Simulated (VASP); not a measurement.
# Ta5O (F-43m) in VASP: notebook

Runs on Ta5O. Level: PBE. Tasks: single point, relaxation of cell and atoms.

Program: VASP 6.6.1. These are calculated values, not measurements. Logs are shortened: lines on timing, memory, paths and dates and some standing lists are left out, and cuts for length are marked.

## (1) The cell of the first run

The structure is cubic, space group F-43m (No. 216). The conventional cell has a = 7.668 Å, b = 7.668 Å, c = 7.668 Å, α = 90.00°, β = 90.00°, γ = 90.00°. Ta (site symmetry -43m) has 12 Ta at 3.17 Å and 4 O at 3.32 Å within 4.2 Å. Within 3.5 Å of Ta (site symmetry 3m) lie 9 Ta at 2.65 to 3.17 Å and 3 O at 3.19 Å. Within 4.2 Å of O (site symmetry -43m) lie 16 Ta at 3.19 to 3.32 Å.

The cell was generated, and may not be a known phase.

## (2) Single point, PBE

Input file INCAR:

```
PREC = Accurate ; ENCUT = 520
EDIFF = 1E-7 ; ISMEAR = 0
SIGMA = 0.1 ; LREAL = F
LASPH = T ; NELM = 80
ALGO = Normal ; ISIF = 2
LWAVE = F ; LCHARG = T
GGA = PE ; LELF = T
LVHAR = T ; NBANDS = 40
```

Input file KPOINTS:

```
regular mesh
0
Gamma
  8 8 8
```

Input file POSCAR:

```
Ta5O
1.0
    0.0000000000      3.8341089671      3.8341089671
    3.8341089671      0.0000000000      3.8341089671
    3.8341089671      3.8341089671      0.0000000000
Ta O
5 1
Direct
    0.2500000000      0.2500000000      0.2500000000
    0.6223607299      0.6223607299      0.6223607299
    0.1329178102      0.6223607299      0.6223607299
    0.6223607299      0.6223607299      0.1329178102
    0.6223607299      0.1329178102      0.6223607299
    0.0000000000      0.0000000000      0.0000000000
```

Potentials or basis: VASP PAW PBE potentials, release 64 (Ta_pv, O).

On the command line:

```sh
$ cat potpaw_PBE.64/Ta_pv/POTCAR potpaw_PBE.64/O/POTCAR > POTCAR
$ mpirun -np 1 vasp_std > vasp.out
```

OUTCAR:

```text
PREC = Accurate
   ENCUT = 520
   EDIFF = 1E-7
   ISMEAR = 0
   LREAL = F
   LASPH = T
   NELM = 80
   ISIF = 2
   GGA = PE

 ion  position               nearest neighbor table
   1  0.250  0.250  0.250-   3 3.17   5 3.17   4 3.17   2 3.17   2 3.17   2 3.17   3 3.17   3 3.17
                             4 3.17   5 3.17   4 3.17   5 3.17
   2  0.622  0.622  0.622-   3 2.65   4 2.65   5 2.65   3 2.77   5 2.77   4 2.77   1 3.17   1 3.17
                             1 3.17
   3  0.133  0.622  0.622-   2 2.65   4 2.65   5 2.65   5 2.77   4 2.77   2 2.77   1 3.17   1 3.17
                             1 3.17
   4  0.622  0.622  0.133-   2 2.65   3 2.65   5 2.65   5 2.77   3 2.77   2 2.77   1 3.17   1 3.17
                             1 3.17
   5  0.622  0.133  0.622-   2 2.65   3 2.65   4 2.65   3 2.77   4 2.77   2 2.77   1 3.17   1 3.17
                             1 3.17
   6  0.000  0.000  0.000-

  LATTYP: Found a face centered cubic cell.
 ALAT       =     7.6682179342

  Lattice vectors:

 A1 = (   0.0000000000,   3.8341089671,   3.8341089671)
 A2 = (   3.8341089671,   0.0000000000,   3.8341089671)
 A3 = (   3.8341089671,   3.8341089671,   0.0000000000)

Analysis of symmetry for initial positions (statically):
=====================================================================
 Subroutine PRICEL returns:
 Original cell was already a primitive cell.

 Routine SETGRP: Setting up the symmetry group for a
 face centered cubic supercell.

 Subroutine GETGRP returns: Found 24 space group operations
 (whereof 24 operations were pure point group operations)
 out of a pool of 48 trial point group operations.

The static configuration has the point symmetry T_d .

Analysis of symmetry for dynamics (positions and initial velocities):
=====================================================================
 Subroutine PRICEL returns:
 Original cell was already a primitive cell.

 Routine SETGRP: Setting up the symmetry group for a
 face centered cubic supercell.

 Subroutine GETGRP returns: Found 24 space group operations
 (whereof 24 operations were pure point group operations)
 out of a pool of 48 trial point group operations.

The dynamic configuration has the point symmetry T_d .

 Subroutine INISYM returns: Found 24 space group operations
 (whereof 24 operations are pure point group operations),
 and found     1 'primitive' translations

----------------------------------------------------------------------------------------

                                     Primitive cell

  volume of cell :     112.7258

[... 101 lines left out ...]
   NFREE  =      0    steps in history (QN), initial steepest desc. (CG)
   ISIF   =      2    stress and relaxation
   ISYM   =      2    0-nonsym 1-usesym 2-fastsym
   POTIM  = 0.5000    time-step for ionic-motion
   TEBEG  =    0.0;   TEEND  =   0.0 temperature during run
   PSTRESS=    0.0 pullay stress
   NELECT =      61.0000    total number of electrons
   NUPDOWN=      -1.0000    fix difference up-down
   EMIN   =  10.00;   EMAX   =-10.00  energy-range for DOS
   EFERMI =   0.00;   METHOD = LEGACY
   ISMEAR =     0;   SIGMA  =   0.10  broadening in eV -4-tet -1-fermi 0-gaus
   EFERMI_NEDOS =   21; number of points for ismear=-14 and -15
   IALGO  =     38    algorithm
   IMIX   =      4    mixing-type and parameters
     AMIX     =   0.40;   BMIX     =  1.00
     AMIX_MAG =   1.60;   BMIX_MAG =  1.00
  volume/ion in A,a.u.               =      18.79       126.79
  Fermi-wavevector in a.u.,A,eV,Ry     =   1.334065  2.521017 24.214689  1.779729
  Thomas-Fermi vector in A             =   2.462875
   LORBIT       =      0    0 simple, 1 ext, 2 COOP (PROOUT), +10 PAW based schemes
   GGA     = PE    functional components
   LHFCALC =     F    Hartree Fock is set to
   AEXX    =    0.0000 exact exchange contribution
   IVDW    =     0    specifies the selected vdW correction
   LEPSILON=     F    determine dielectric tensor
   LRPA    =     F    only Hartree local field effects (RPA)
 non-spin polarized calculation
 Gauss-broadening in eV      SIGMA  =   0.10
  energy-cutoff  :      520.00
  volume of cell :      112.73
 maximum number of plane-waves:      3071
   NGX = 21   NGY = 21   NGZ = 21

 number of electron      61.0000005 magnetization

 Free energy of the ion-electron system (eV)
  ---------------------------------------------------
  ext. energy  EPLUGINS =         0.00000000
  ---------------------------------------------------
  free energy    TOTEN  =       -58.85980923 eV

  energy without entropy =      -58.84760821  energy(sigma->0) =      -58.85370872

 E-fermi :   4.4398     XC(G=0): -11.6707

 val. band max:        4.4020275011   @ k =  -0.3750   0.1250   0.0000
 cond. band min:       4.4647994220   @ k =  -0.2500   0.2500   0.0000
 fundamental gap:      0.0627719209
 Fermi energy:         4.4398013951

 k-point     1 :       0.0000    0.0000    0.0000
  band No.  band energies     occupation
      1     -30.8941      2.00000
      2     -30.4003      2.00000
      3     -30.4003      2.00000
      4     -30.4003      2.00000
      5     -30.0389      2.00000
      6     -30.0389      2.00000
[... 1021 lines left out ...]
     39       7.0402      0.00000
     40       7.4566      0.00000

 [... further k-points ...]

------------------------ aborting loop because EDIFF is reached ----------------------------------------

  FORCE on cell =-STRESS in cart. coord.  units (eV):
  Direction    XX          YY          ZZ          XY          YZ          ZX
  --------------------------------------------------------------------------------------
  -------------------------------------------------------------------------------------
  Total        0.0571113      0.0571113      0.0571113      0.0000000      0.0000000     -0.0000000
  in kB        0.8117251      0.8117251      0.8117251      0.0000000      0.0000000     -0.0000000
  external PRESSURE =       0.8117251 kB  Pullay stress =       0.0000000 kB

 VOLUME and BASIS-vectors are now :
 -----------------------------------------------------------------------------
  energy-cutoff  :      520.00
  volume of cell :      112.73
      direct lattice vectors                 reciprocal lattice vectors
     0.000000000  3.834108967  3.834108967    -0.130408396  0.130408396  0.130408396
     3.834108967  0.000000000  3.834108967     0.130408396 -0.130408396  0.130408396
     3.834108967  3.834108967  0.000000000     0.130408396  0.130408396 -0.130408396

 POSITION                                       TOTAL-FORCE (eV/Angst)
 -----------------------------------------------------------------------------------
      1.91705      1.91705      1.91705        -0.000000     -0.000000     -0.000000
      4.77240      4.77240      4.77240         0.006149      0.006149      0.006149
      4.77240      2.89582      2.89582         0.006149     -0.006149     -0.006149
      2.89582      2.89582      4.77240        -0.006149     -0.006149      0.006149
      2.89582      4.77240      2.89582        -0.006149      0.006149     -0.006149
      0.00000      0.00000      0.00000        -0.000000     -0.000000     -0.000000
 -----------------------------------------------------------------------------------
    total drift:                                0.000000      0.000000      0.000000

  FREE ENERGIE OF THE ION-ELECTRON SYSTEM (eV)
  ---------------------------------------------------
  free  energy   TOTEN  =       -58.8598092307 eV

  energy  without entropy=      -58.8476082084  energy(sigma->0) =      -58.85370872
```

OSZICAR:

```text
N       E                     dE             d eps       ncg     rms          rms(c)
DAV:   1     0.599642107722E+03    0.59964E+03   -0.33066E+04  2320   0.153E+03
DAV:   2    -0.317911934452E+02   -0.63143E+03   -0.61048E+03  2544   0.460E+02
DAV:   3    -0.621210402848E+02   -0.30330E+02   -0.28685E+02  3104   0.871E+01
DAV:   4    -0.628579890347E+02   -0.73695E+00   -0.73107E+00  2784   0.128E+01
DAV:   5    -0.628797769948E+02   -0.21788E-01   -0.21781E-01  3000   0.181E+00    0.288E+01
DAV:   6    -0.626237381791E+02    0.25604E+00   -0.21512E+01  3144   0.238E+01    0.224E+01
DAV:   7    -0.597117747089E+02    0.29120E+01   -0.14589E+01  3112   0.140E+01    0.124E+01
DAV:   8    -0.589750205529E+02    0.73675E+00   -0.25021E+00  3096   0.926E+00    0.296E+00
DAV:   9    -0.588642264893E+02    0.11079E+00   -0.87011E-01  3064   0.559E+00    0.810E-01
DAV:  10    -0.588595804153E+02    0.46461E-02   -0.43733E-02  2888   0.115E+00    0.457E-01
DAV:  11    -0.588597510227E+02   -0.17061E-03   -0.48033E-03  2920   0.399E-01    0.135E-01
DAV:  12    -0.588598100242E+02   -0.59002E-04   -0.53643E-04  2832   0.131E-01    0.393E-02
DAV:  13    -0.588598107806E+02   -0.75634E-06   -0.40677E-05  3032   0.379E-02    0.152E-02
DAV:  14    -0.588598111389E+02   -0.35831E-06   -0.49826E-06  2920   0.128E-02    0.450E-03
DAV:  15    -0.588598093281E+02    0.18108E-05   -0.55321E-07  2504   0.462E-03    0.724E-04
DAV:  16    -0.588598092307E+02    0.97425E-07   -0.46065E-08  1752   0.122E-03
   1 F= -.58859809E+02 E0= -.58853709E+02  d E =-.122010E-01
```

stdout:

```text
POSCAR found type information on POSCAR TaO
 POSCAR found :  2 types and       6 ions
 scaLAPACK will be used
 LDA part: xc-table for (Slater+PW92), standard interpolation
 POSCAR, INCAR and KPOINTS ok, starting setup
 FFT: planning ... GRIDC
 FFT: planning ... GRID_SOFT
 FFT: planning ... GRID
 WAVECAR not read
 entering main loop
```

Wall time 97 s (1 thread of Intel Xeon 6975P-C (Granite Rapids), shared host); peak memory 0.28 GiB.

Results:

* Free energy: -58.8598 eV
* Pressure: 0.1 GPa
* Largest force: 0.011 eV/Å
* Band gap on the k mesh: zero (an odd number of electrons rules out a gap without spin polarisation)

Forces in eV/Å, atoms in the order of the input:
```
Ta   0.000  0.000  0.000
Ta   0.006  0.006  0.006
Ta   0.006 -0.006 -0.006
Ta  -0.006 -0.006  0.006
Ta  -0.006  0.006 -0.006
O    0.000  0.000  0.000
```

Levels at points of the mesh, in eV from the Fermi level:
```tsv
k point	band 28	band 29	band 30	band 31	band 32	band 33
(0.00, 0.00, 0.00)	-0.97	-0.97	0.15	0.15	0.90	0.90
(0.50, 0.00, 0.00)	-0.75	-0.75	-0.73	-0.15	0.17	0.17
(0.50, 0.50, 0.00)	-0.77	-0.56	-0.22	0.04	0.04	0.42
```

Caveat: spin-orbit coupling is left out, which moves the levels of the heavy elements.

(Continued in part 2 of 2.)

The gap in the log of VASP goes by the Fermi energy; the results here count the filled bands.